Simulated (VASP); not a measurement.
Wanted: the native input for a VASP 6.6.1 run.

```
Task                   : electric field gradients
Functional             : r2SCAN
Potentials or basis    : VASP PAW PBE potentials, release 64 (Ga_d, O)
Cutoff                 : 520 eV
k mesh                 : 10 × 10 × 6
Occupations            : fermi-dirac, width 0.02 eV
Spin                   : no spin polarisation
Dipole correction      : no
Further INCAR settings : ALGO = Normal; EDIFF = 1e-08; NBANDS = 55
```

Crystal: Ga2O3.

```xyz
10
Lattice="6.1070 -1.5186 0.0000 6.1070 1.5186 0.0000 -1.3860 0.0000 5.6300" Properties=species:S:1:pos:R:3 pbc="T T T"
Ga    0.0114    0.0000    4.4776
Ga   10.8166    0.0000    1.1524
Ga    7.6218    0.0000    1.7607
Ga    3.2062    0.0000    3.8693
O     1.9133    0.0000    0.6105
O     8.9147    0.0000    5.0195
O     1.3267    0.0000    3.1546
O     9.5013    0.0000    2.4754
O     5.7151    0.0000    1.4284
O     5.1129    0.0000    4.2017
```

These files were run (other wordings do the same):

POSCAR

```
Ga2O3
1.0
    6.1070000000     -1.5185500000      0.0000000000
    6.1070000000      1.5185500000      0.0000000000
   -1.3859888959      0.0000000000      5.6300087380
Ga O
4 6
Direct
    0.0911833854      0.0911833854      0.7953103732
    0.9088166146      0.9088166146      0.2046896268
    0.6595088908      0.6595088908      0.3127354657
    0.3404911092      0.3404911092      0.6872645343
    0.1689536157      0.1689536157      0.1084335272
    0.8310463843      0.8310463843      0.8915664728
    0.1722026499      0.1722026499      0.5603133890
    0.8277973501      0.8277973501      0.4396866110
    0.4967068351      0.4967068351      0.2537038787
    0.5032931649      0.5032931649      0.7462961213
```

INCAR.step1

```
SYSTEM = Ga2O3
ALGO     = Normal         ! electronic algorithm
EDIFF    = 1E-4           ! SCF threshold, eV
ENCUT    = 520            ! plane-wave cutoff, eV
GGA      = PE             ! functional
ISMEAR   = -1             ! smearing method
KPAR     = 4            
LASPH    = .True.         ! aspherical terms in the spheres
LCHARG   = .False.        ! write CHGCAR
LREAL    = .False.        ! projectors in reciprocal space
LWAVE    = .True.         ! write WAVECAR
NBANDS   = 55             ! bands
NELM     = 80             ! most SCF steps
PREC     = Accurate       ! precision mode
SIGMA    = 0.02           ! smearing width, eV
```

INCAR.step2

```
SYSTEM = Ga2O3
ALGO     = Normal         ! electronic algorithm
EDIFF    = 1E-8           ! SCF threshold, eV
ENCUT    = 520            ! plane-wave cutoff, eV
ISIF     = 2              ! what is computed and relaxed
ISMEAR   = -1             ! smearing method
ISTART   = 1            
KPAR     = 4            
LASPH    = .True.         ! aspherical terms in the spheres
LCHARG   = .False.        ! write CHGCAR
LEFG     = .True.       
LMIXTAU  = .True.       
LREAL    = .False.        ! projectors in reciprocal space
LWAVE    = .False.        ! write WAVECAR
METAGGA  = R2SCAN         ! meta-GGA
NBANDS   = 55             ! bands
NELM     = 80             ! most SCF steps
PREC     = Accurate       ! precision mode
SIGMA    = 0.02           ! smearing width, eV
```

KPOINTS

```
k-points
0
Gamma
  10 10 6
  0 0 0
```

Potentials or basis: VASP PAW PBE potentials, release 64 (Ga_d, O).

Launch:

```sh
$ cat potpaw_PBE.64/Ga_d/POTCAR potpaw_PBE.64/O/POTCAR > POTCAR
$ cp INCAR.step1 INCAR
$ mpirun -np 4 vasp_std > vasp.out
$ cp INCAR.step2 INCAR
$ mpirun -np 4 vasp_std > vasp.out
```

Results of the run:

- Pressure: 1.9 GPa
- Largest force: 0.175 eV/Å
- Band gap on the k mesh: 3.02 eV (least direct gap 3.05 eV)
- Largest electric field gradient by atom: Ga +31.6, +24.2 (each value once); O -80.5, +39.9, -109.3 (each value once) V/Å²

Caveat: without QUAD_EFG the Cq values of the log hold for a quadrupole moment of 1 mb, not for the nuclei; the PAW data sets were made with another functional, which shifts forces and pressure a little.

Run time: 22 min on 4 MPI ranks on AMD EPYC 9R45 96-Core Processor (Zen 5), with other jobs on the host, peak memory 0.85 GiB a rank.
